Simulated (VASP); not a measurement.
The system is SnTe.

```
Sn Te
1.0
     0.00000    3.58398    3.58398
     3.58398    0.00000    3.58398
     3.58398    3.58398    0.00000
Sn Te
1 1
Direct
  0.00000 0.00000 0.00000
  0.25000 0.25000 0.25000
```

Base run:

* Program: VASP 6.6.1
* Functional: r2SCAN
* Dispersion: rVV10
* Potentials or basis: VASP PAW PBE potentials, release 64 (Sn_d, Te)
* Cutoff: 550 eV
* k mesh: 4 × 4 × 4
* Occupations: fermi-dirac, width 0.02 eV
* Spin: no spin polarisation

Its results: band gap on the k mesh 0.04 eV (least direct gap 0.84 eV); pressure -0.8 GPa.

**Question.** The run is repeated on the same cell with these changes: dispersion from rVV10 to none; k mesh from 4 × 4 × 4 to 5 × 5 × 5. What comes out?

**Answer.** Band gap on the k mesh 0.43 eV (least direct gap 0.93 eV); pressure 0.0 GPa.

Several settings changed at once.

Caveats: the structure was generated, so it needn't be the stable form of SnTe; semilocal functionals underestimate gaps, and a narrow one can read as zero; the PAW data sets were made with another functional, which shifts forces and pressure a little; spin-orbit coupling is left out, which moves the levels of the heavy elements; an odd mesh through Γ misses points on the zone boundary, where band edges can lie (at least some runs).

Cost: of two timed runs behind this (inputs of 2 atoms), the shorter took 1.8 min of wall time and the longer 4.3 min, on one MPI rank of Intel Xeon (Emerald Rapids) or Intel Xeon 8481C. Among them: r2SCAN single point, 1.8 min. Launch command: `mpirun -np 1 vasp_std > vasp.out`. The hosts were shared with other jobs, which can slow a run.
